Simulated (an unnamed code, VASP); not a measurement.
One calculation of Ca, two programs

The input INCAR:

```
  PREC = Accurate
  ENCUT = 520
  EDIFF = 1E-6
  ISMEAR = 0
  SIGMA = 0.1
  LREAL = F
  LASPH = T
  NELM = 60
  ALGO = Fast
  ISIF = 2
  LWAVE = F
  LCHARG = T
  GGA = PE
  LELF = T
  LVHAR = T
  NBANDS = 17
```

File KPOINTS:

```
Automatic mesh
0
Gamma
  18 18 10
```

The input POSCAR:

```
Ca
1.0
    1.9712759950     -3.3954901800      0.0000000000
    1.9712759950      3.3954901800      0.0000000000
    0.0000000000      0.0000000000      6.5091117400
Ca
2
Direct
    0.8355866000      0.1644134000      0.2500000000
    0.1644134000      0.8355866000      0.7500000000
```

Input for the unnamed code:

```yaml
crystal:
  lattice:
    - [1.971275995, -3.39549018, 0.0]
    - [1.971275995, 3.39549018, 0.0]
    - [0.0, 0.0, 6.50911174]
  atoms:
    - { symbol: Ca, position: [0.8355866, 0.1644134, 0.25] }
    - { symbol: Ca, position: [0.1644134, 0.8355866, 0.75] }
basis:
  ecutwfc: 420
kpoints:
  mp_grid: { grid: [18, 18, 10] }
hamiltonian:
  xc: pbe
scf:
  occupations: { method: gaussian, width: 0.1 }
output:
  forces: true
  stress: true
  eigenvalues: true
```

Alike in both runs: task single point; functional PBE; k mesh 18 × 18 × 10; occupations gaussian, width 0.1 eV; no spin polarisation.

|  | VASP | unnamed code |
| --- | --- | --- |
| version | VASP 6.6.1 | unnamed code |
| potentials or method | VASP PAW PBE potentials, release 64 (Ca_sv) | scalar-relativistic, plane waves, PAW |
| plane-wave cutoff (eV) | 520 | 420 |
| valence electrons in the cell | 20 | 20 |

|  | VASP | unnamed code | unnamed code less VASP |
| --- | --- | --- | --- |
| gap on the k mesh at the Fermi level (eV) | none | none | - |
| pressure (GPa) | -0.5 | -0.5 | 0.00 |
| traceless stress, the component that is largest in VASP (GPa) | 0.15 | 0.15 | 0.000 |
| rms of the force components (eV/Å) | 0.009 | 0.009 | +0.0001 |

Atom by atom the forces differ by 0.000 eV/Å (rms over components). A gap of «none» marks a metal or a gap that the smearing closes. The functional is the same, so the differences come from potentials, cutoffs and numerics.
